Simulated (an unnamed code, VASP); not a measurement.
# Si2Mo in VASP and in the unnamed code

```
CELL_PARAMETERS angstrom
-1.34192 1.34192 3.44938
1.34192 -1.34192 3.44938
1.34192 1.34192 -3.44938
ATOMIC_POSITIONS crystal
Mo 0.00000 0.00000 0.00000
Si 0.32991 0.32991 0.00000
Si 0.67009 0.67009 0.00000
```

Change from the starting cell: volume scaled by 0.62, crystal datasets.

Alike in both runs: task single point; functional r2SCAN; k mesh 14 × 14 × 14; occupations fermi-dirac, width 0.1 eV; no spin polarisation.

```csv
,VASP,unnamed code
version,VASP 6.6.1,unnamed code
potentials or method,"VASP PAW PBE potentials, release 64 (Mo_sv, Si), cutoff 520 eV","all-electron PAW with datasets made for the crystal, scalar-relativistic"
```

|  | VASP | unnamed code | unnamed code less VASP |
| --- | --- | --- | --- |
| pressure (GPa) | 285.9 | 282.2 | -3.71 |
| traceless stress, the component that is largest in VASP (GPa) | 0.04 | -0.09 | -0.127 |
| rms of the force components (eV/Å) | 0.027 | 0.004 | -0.0232 |

VASP's potentials were made for PBE, not for r2SCAN. Atom by atom the forces differ by 0.023 eV/Å (rms over components). Both programs put the cell under a high pressure, so it lies far from rest at this level. The unnamed code ran all-electron here, and VASP with PAW potentials.

Noted on VASP's run: the cell as given lies far from equilibrium.

Time and hardware:

- unnamed code: 210 s of wall time on 1 thread of an Intel Xeon at 2.5 GHz (Skylake/Cascade Lake), started by `dft run input.yaml --threads 1 --pin off --max-ram 3072MiB --backend cpu --events-out ev --progress --plain --runs-dir out`.

Each run was timed once on a host shared with other jobs, which can slow it. A time includes anything else that the run computed. The unnamed code was a development build. These times show the scale of the cost.
